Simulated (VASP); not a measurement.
Write the native input for VASP 6.6.1 that does the following.

```yaml
Task: single point
Functional: PBE
Potentials_or_basis: VASP PAW PBE potentials, release 64 (Th, Te)
Cutoff: 500 eV
k_mesh: 4 × 4 × 4
Occupations: gaussian, width 0.05 eV
Spin: no spin polarisation
Dipole_correction: no
Further_INCAR_settings: ALGO = Normal; EDIFF = 1e-06; NBANDS = 19
```

The structure of ThTe2 lies in POSCAR:

```
ThTe2
1.0
    0.0000000000      3.8435510955      3.8435510955
    3.8435510955      0.0000000000      3.8435510955
    3.8435510955      3.8435510955      0.0000000000
Th Te
1 2
Direct
    0.0000000000      0.0000000000      0.0000000000
    0.2500000000      0.2500000000      0.2500000000
    0.7500000000      0.7500000000      0.7500000000
```

These files were run (other wordings do the same):

INCAR

```
PREC = Accurate
ENCUT = 500
EDIFF = 1E-6
ISMEAR = 0
SIGMA = 0.05
LREAL = False
LASPH = True
NELM = 200
ALGO = Normal
ISIF = 2
LWAVE = False
LCHARG = False
GGA = PE
NBANDS = 19
GGA_COMPAT = False
LMAXMIX = 6
```

KPOINTS

```
regular mesh
0
Gamma
  4 4 4
```

Potentials or basis: VASP PAW PBE potentials, release 64 (Th, Te).

Command:

```sh
$ cat potpaw_PBE.64/Th/POTCAR potpaw_PBE.64/Te/POTCAR > POTCAR
$ mpirun -np 1 vasp_std > vasp.out
```

It gave:

```yaml
Pressure: -2.8 GPa
Band_gap_on_the_k_mesh: 0.88 eV
```

Caveat: spin-orbit coupling is left out, which moves the levels of the heavy elements.

It took 14 s on 1 thread of Intel(R) Xeon(R) 6975P-C (Granite Rapids), with other jobs on the host, peak memory 0.24 GiB.
